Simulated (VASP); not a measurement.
# Al in VASP: single point with PBE

Aim: the single point of Al with PBE.

All numbers are computed with VASP 6.6.1; they aren't measurements. Logs are shortened: lines on timing, memory, paths and dates and some standing lists are left out, and cuts for length are marked.

## Step 1: The cell of the first run

The cell holds a slab with vacuum, 4 atoms: a = 2.857 Å, b = 4.041 Å, c = 20.286 Å, α = 90.00°, β = 90.00°, γ = 90.00°.

## Step 2: Single point, PBE

INCAR reads:

```
PREC = Accurate
ENCUT = 400
EDIFF = 1E-6
ISMEAR = -1
SIGMA = 0.08
LREAL = F
LASPH = T
NELM = 120
ALGO = Normal
ISIF = 2
LWAVE = F
LCHARG = T
LDIPOL = T
IDIPOL = 3
DIPOL = 0.5 0.5 0.500
GGA = PE
LELF = T
LVHAR = T
LVACPOTAV = T
NBANDS = 14
GGA_COMPAT = F
NELMDL = -8
```

KPOINTS reads:

```
Automatic mesh
0
Gamma
  13 9 1
```

POSCAR reads:

```
Al
1.0
    2.8574853682      0.0000000000      0.0000000000
    0.0000000000      4.0410945620      0.0000000000
    0.0000000000      0.0000000000     20.2862000000
Al
4
Direct
    0.2500000000      0.2500000000      0.3959936579
    0.7500000000      0.7500000000      0.4622825559
    0.2500000000      0.2500000000      0.5377174427
    0.7500000000      0.7500000000      0.6040063431
```

Potentials or basis: VASP PAW PBE potentials, release 64 (Al).

Launch:

```
cat potpaw_PBE.64/Al/POTCAR > POTCAR
mpirun -np 1 vasp_std > vasp.out
```

OUTCAR:

```text
PREC = Accurate
   ENCUT = 400
   EDIFF = 1E-6
   ISMEAR = -1
   LREAL = F
   LASPH = T
   NELM = 120
   ISIF = 2
   GGA = PE
   NELMDL = -8

 ion  position               nearest neighbor table
   1  0.250  0.250  0.396-   2 2.82   2 2.82   2 2.82   2 2.82   3 2.88
   2  0.750  0.750  0.462-   1 2.82   1 2.82   1 2.82   1 2.82   4 2.88   3 2.91   3 2.91   3 2.91
                             3 2.91
   3  0.250  0.250  0.538-   4 2.82   4 2.82   4 2.82   4 2.82   1 2.88   2 2.91   2 2.91   2 2.91
                             2 2.91
   4  0.750  0.750  0.604-   3 2.82   3 2.82   3 2.82   3 2.82   2 2.88

  LATTYP: Found a simple orthorhombic cell.
 ALAT       =     2.8574853682
 B/A-ratio  =     1.4142135624
 C/A-ratio  =     7.0993189417

  Lattice vectors:

 A1 = (   2.8574853682,   0.0000000000,   0.0000000000)
 A2 = (   0.0000000000,   4.0410945620,   0.0000000000)
 A3 = (   0.0000000000,   0.0000000000,  20.2862000000)

Analysis of symmetry for initial positions (statically):
=====================================================================
 Subroutine PRICEL returns:
 Original cell was already a primitive cell.

 Routine SETGRP: Setting up the symmetry group for a
 simple orthorhombic supercell.

 Subroutine GETGRP returns: Found  8 space group operations
 (whereof  2 operations were pure point group operations)
 out of a pool of  8 trial point group operations.

The static configuration has the point symmetry S_2 .
 The point group associated with its full space group is D_2h.

Analysis of symmetry for dynamics (positions and initial velocities):
=====================================================================
 Subroutine PRICEL returns:
 Original cell was already a primitive cell.

 Routine SETGRP: Setting up the symmetry group for a
 simple orthorhombic supercell.

 Subroutine GETGRP returns: Found  8 space group operations
 (whereof  2 operations were pure point group operations)
 out of a pool of  8 trial point group operations.

The dynamic configuration has the point symmetry S_2 .
 The point group associated with its full space group is D_2h.

 Subroutine INISYM returns: Found  8 space group operations
 (whereof  2 operations are pure point group operations),
 and found     1 'primitive' translations

----------------------------------------------------------------------------------------

                                     Primitive cell

  volume of cell :     234.2522

  direct lattice vectors                    reciprocal lattice vectors
     2.857485368  0.000000000  0.000000000     0.349958047  0.000000000  0.000000000
     0.000000000  4.041094562  0.000000000     0.000000000  0.247457708  0.000000000
     0.000000000  0.000000000 20.286200000     0.000000000  0.000000000  0.049294594

  length of vectors
     2.857485368  4.041094562 20.286200000     0.349958047  0.247457708  0.049294594

  position of ions in fractional coordinates (direct lattice)
     0.250000000  0.250000000  0.395993658
     0.750000000  0.750000000  0.462282556
     0.250000000  0.250000000  0.537717443
     0.750000000  0.750000000  0.604006343

  ion indices of the primitive-cell ions
   primitive index   ion index
                 1           1
                 2           2
                 3           3
                 4           4

----------------------------------------------------------------------------------------

 KPOINTS: Automatic mesh

Automatic generation of k-mesh.
 Grid dimensions read from file:
 generate k-points for:   13    9    1

 Generating k-lattice:

  Cartesian coordinates                     Fractional coordinates (reciprocal lattice)
     0.026919850  0.000000000  0.000000000     0.076923077  0.000000000  0.000000000
     0.000000000  0.027495301  0.000000000     0.000000000  0.111111111  0.000000000
     0.000000000  0.000000000  0.049294594     0.000000000  0.000000000  1.000000000

  Length of vectors
     0.026919850  0.027495301  0.049294594

  Shift w.r.t. Gamma in fractional coordinates (k-lattice)
     0.000000000  0.000000000  0.000000000

 Subroutine IBZKPT returns following result:
 ===========================================

 Found     35 irreducible k-points:

 Following reciprocal coordinates:
            Coordinates               Weight
  0.000000  0.000000  0.000000      1.000000
  0.076923  0.000000  0.000000      2.000000
  0.153846  0.000000  0.000000      2.000000
  0.230769  0.000000  0.000000      2.000000
  0.307692  0.000000  0.000000      2.000000
  0.384615  0.000000  0.000000      2.000000
[... 16 lines left out ...]
  0.076923  0.333333  0.000000      4.000000
  0.153846  0.333333  0.000000      4.000000
 [... further k-points ...]
   k-points           NKPTS =     35   k-points in BZ     NKDIM =     35   number of bands    NBANDS=     14
   number of dos      NEDOS =    301   number of ions     NIONS =      4
   total plane-waves  NPLWV =  78400
   dimension x,y,z NGX =    20 NGY =   28 NGZ =  140
   dimension x,y,z NGXF=    40 NGYF=   56 NGZF=  280
   ions per type =               4
   NGX,Y,Z   is equivalent  to a cutoff of  11.64, 11.52, 11.47 a.u.
   NGXF,Y,Z  is equivalent  to a cutoff of  23.27, 23.04, 22.95 a.u.
 SYSTEM =  unknown system
   PREC   = accura    normal or accurate (medium, high low for compatibility)
   ISTART =      0    job   : 0-new  1-cont  2-samecut
   ICHARG =      2    charge: 1-file 2-atom 10-const
   ISPIN  =      1    spin polarized calculation?
   LNONCOLLINEAR =      F non collinear calculations
   LSORBIT =      F    spin-orbit coupling
   LASPH  =      T    aspherical Exc in radial PAW
   ENCUT  =  400.0 eV  29.40 Ry    5.42 a.u.   4.66  6.59 33.08*2*pi/ulx,y,z
   NELM   =    120;   NELMIN=  2; NELMDL= -8     # of ELM steps
   EDIFF  = 0.1E-05   stopping-criterion for ELM
   LREAL  =      F    real-space projection
   EDIFFG = 0.1E-04   stopping-criterion for IOM
   NSW    =      0    number of steps for IOM
   IBRION =     -1    ionic relax: 0-MD 1-quasi-New 2-CG
   NFREE  =      0    steps in history (QN), initial steepest desc. (CG)
   ISIF   =      2    stress and relaxation
   ISYM   =      2    0-nonsym 1-usesym 2-fastsym
   POTIM  = 0.5000    time-step for ionic-motion
   TEBEG  =    0.0;   TEEND  =   0.0 temperature during run
   PSTRESS=    0.0 pullay stress
   NELECT =      12.0000    total number of electrons
   NUPDOWN=      -1.0000    fix difference up-down
   EMIN   =  10.00;   EMAX   =-10.00  energy-range for DOS
   EFERMI =   0.00;   METHOD = LEGACY
   ISMEAR =    -1;   SIGMA  =   0.08  broadening in eV -4-tet -1-fermi 0-gaus
   EFERMI_NEDOS =   21; number of points for ismear=-14 and -15
   IALGO  =     38    algorithm
   IMIX   =      4    mixing-type and parameters
     AMIX     =   0.40;   BMIX     =  1.00
     AMIX_MAG =   1.60;   BMIX_MAG =  1.00
  volume/ion in A,a.u.               =      58.56       395.20
  Fermi-wavevector in a.u.,A,eV,Ry     =   0.608005  1.148963  5.029671  0.369670
  Thomas-Fermi vector in A             =   1.662676
   LORBIT       =      0    0 simple, 1 ext, 2 COOP (PROOUT), +10 PAW based schemes
   GGA     = PE    functional components
   LHFCALC =     F    Hartree Fock is set to
   AEXX    =    0.0000 exact exchange contribution
   IVDW    =     0    specifies the selected vdW correction
   LEPSILON=     F    determine dielectric tensor
   LRPA    =     F    only Hartree local field effects (RPA)
 non-spin polarized calculation
  energy-cutoff  :      400.00
  volume of cell :      234.25
 maximum number of plane-waves:      4291
 NGX is ok and might be reduce to    20

 dipolmoment           0.000000      0.000000     -0.000000 electrons x Angstroem

 number of electron      12.0000000 magnetization

 dipolmoment           0.000000      0.000000      0.000000 electrons x Angstroem

 Free energy of the ion-electron system (eV)
  ---------------------------------------------------
  ext. energy  EPLUGINS =         0.00000000
  ---------------------------------------------------
  free energy    TOTEN  =       -13.69114105 eV

  energy without entropy =      -13.66390493  energy(sigma->0) =      -13.67752299

 E-fermi :  -0.6815     XC(G=0):  -3.8923

 val. band max:       -0.6911604172   @ k =   0.4615   0.4444   0.0000
 cond. band min:      -0.5942718060   @ k =   0.3077   0.4444   0.0000
 fundamental gap:      0.0968886112
 Fermi energy:        -0.6814529715

 k-point     1 :       0.0000    0.0000    0.0000
  band No.  band energies     occupation
      1     -10.8614      2.00000
      2      -8.4809      2.00000
      3      -5.1054      2.00000
      4      -2.7220      2.00000
      5      -2.0416      2.00000
      6      -1.1695      1.99553
      7      -0.5044      0.19725
      8       0.6792      0.00000
      9       1.6687      0.00000
     10       3.0933      0.00000
     11       3.1079      0.00000
     12       3.4376      0.00000
     13       4.7668      0.00000
     14       4.9128      0.00000

 k-point     2 :       0.0769    0.0000    0.0000
  band No.  band energies     occupation
      1     -10.7545      2.00000
      2      -8.3750      2.00000
      3      -5.0013      2.00000
      4      -2.6238      2.00000
      5      -1.9437      2.00000
      6      -1.0678      1.98415
      7      -0.4066      0.06237
      8       0.7799      0.00000
      9       1.7517      0.00000
     10       3.1352      0.00000
     11       3.1919      0.00000
     12       3.5413      0.00000
     13       3.9101      0.00000
     14       4.8626      0.00000

 k-point     3 :       0.1538    0.0000    0.0000
  band No.  band energies     occupation
      1     -10.4345      2.00000
      2      -8.0579      2.00000
      3      -4.6898      2.00000
      4      -2.3291      2.00000
      5      -1.6607      1.99999
      6      -0.7684      1.49573
      7      -0.1129      0.00164
      8       1.0812      0.00000
      9       1.6349      0.00000
     10       1.9399      0.00000
     11       3.4876      0.00000
     12       3.6238      0.00000
     13       3.7909      0.00000
     14       4.2337      0.00000

 k-point     4 :       0.2308    0.0000    0.0000
  band No.  band energies     occupation
      1      -9.9028      2.00000
      2      -7.5316      2.00000
      3      -4.1739      2.00000
      4      -1.8378      2.00000
      5      -1.3438      1.99949
      6      -0.4522      0.10779
      7      -0.0159      0.00049
      8       0.3766      0.00000
      9       1.4734      0.00000
     10       1.5817      0.00000
     11       3.0730      0.00000
     12       3.9784      0.00000
     13       4.1354      0.00000
     14       4.4278      0.00000

 k-point     5 :       0.3077    0.0000    0.0000
  band No.  band energies     occupation
      1      -9.1620      2.00000
      2      -6.7998      2.00000
      3      -3.4628      2.00000
      4      -2.5161      2.00000
      5      -1.1493      1.99424
      6      -0.2885      0.01461
      7      -0.1508      0.00263
      8       0.4998      0.00000
      9       1.0612      0.00000
     10       2.2698      0.00000
     11       3.2336      0.00000
[... 276 lines left out ...]
 k-point    22 :       0.0000    0.3333    0.0000
  band No.  band energies     occupation
      1      -9.8675      2.00000
      2      -7.5895      2.00000
      3      -6.8147      2.00000
      4      -4.9065      2.00000
      5      -3.7246      2.00000
      6      -1.8711      2.00000
      7       0.1319      0.00008
      8       1.4966      0.00000
      9       3.1075      0.00000
     10       4.1550      0.00000
     11       4.5109      0.00000
     12       4.6267      0.00000
     13       5.1685      0.00000
     14       5.8325      0.00000

 k-point    23 :       0.0769    0.3333    0.0000
  band No.  band energies     occupation
      1      -9.7614      2.00000
      2      -7.4844      2.00000
      3      -6.7105      2.00000
      4      -4.8018      2.00000
      5      -3.6239      2.00000
      6      -1.7721      2.00000
      7       0.2315      0.00002
      8       1.5918      0.00000
      9       3.2044      0.00000
     10       4.1215      0.00000
     11       4.6159      0.00000
     12       4.6375      0.00000
     13       4.8507      0.00000
     14       5.4790      0.00000

 k-point    24 :       0.1538    0.3333    0.0000
  band No.  band energies     occupation
      1      -9.4436      2.00000
      2      -7.1699      2.00000
      3      -6.3987      2.00000
      4      -4.4890      2.00000
      5      -3.3220      2.00000
      6      -1.4779      1.99991
      7       0.5238      0.00000
      8       1.8674      0.00000
      9       2.4780      0.00000
     10       3.4603      0.00000
     11       4.6814      0.00000
     12       4.6946      0.00000
     13       4.9897      0.00000
     14       5.0300      0.00000

 [... further k-points ...]

------------------------ aborting loop because EDIFF is reached ----------------------------------------

  FORCE on cell =-STRESS in cart. coord.  units (eV):
  Direction    XX          YY          ZZ          XY          YZ          ZX
  --------------------------------------------------------------------------------------
  -------------------------------------------------------------------------------------
  Total       -3.4441364     -0.8191292     -0.0188913      0.0000000      0.0000000      0.0000000
  in kB      -23.5563066     -5.6024663     -0.1292078      0.0000000      0.0000000      0.0000000
  external PRESSURE =      -9.7626603 kB  Pullay stress =       0.0000000 kB

 VOLUME and BASIS-vectors are now :
 -----------------------------------------------------------------------------
  energy-cutoff  :      400.00
  volume of cell :      234.25
      direct lattice vectors                 reciprocal lattice vectors
     2.857485368  0.000000000  0.000000000     0.349958047  0.000000000  0.000000000
     0.000000000  4.041094562  0.000000000     0.000000000  0.247457708  0.000000000
     0.000000000  0.000000000 20.286200000     0.000000000  0.000000000  0.049294594

 POSITION                                       TOTAL-FORCE (eV/Angst)
 -----------------------------------------------------------------------------------
      0.71437      1.01027      8.03321         0.000000      0.000000      0.002667
      2.14311      3.03082      9.37796         0.000000      0.000000     -0.000662
      0.71437      1.01027     10.90824         0.000000      0.000000      0.000662
      2.14311      3.03082     12.25299         0.000000      0.000000     -0.002667
 -----------------------------------------------------------------------------------
    total drift:                               -0.000000     -0.000000      0.000003

  FREE ENERGIE OF THE ION-ELECTRON SYSTEM (eV)
  ---------------------------------------------------
  free  energy   TOTEN  =       -13.6911410509 eV

  energy  without entropy=      -13.6639049326  energy(sigma->0) =      -13.67752299

 vacuum level on the upper side and lower side of the slab         3.496         3.496
```

Run time: 3 min. Hardware: 1 thread of Intel Xeon 8481C, shared host; peak memory 0.28 GiB.

Results:

```yaml
Free_energy: -13.6911 eV
Band_gap_on_the_k_mesh: zero (bands 6 and 7 overlap by 1.25 eV)
```

Forces in eV/Å, atoms in the order of the input:
```
Al   0.000  0.000  0.003
Al   0.000  0.000 -0.001
Al   0.000  0.000  0.001
Al   0.000  0.000 -0.003
```

The gap in the log of VASP goes by the Fermi energy; the results here count the filled bands.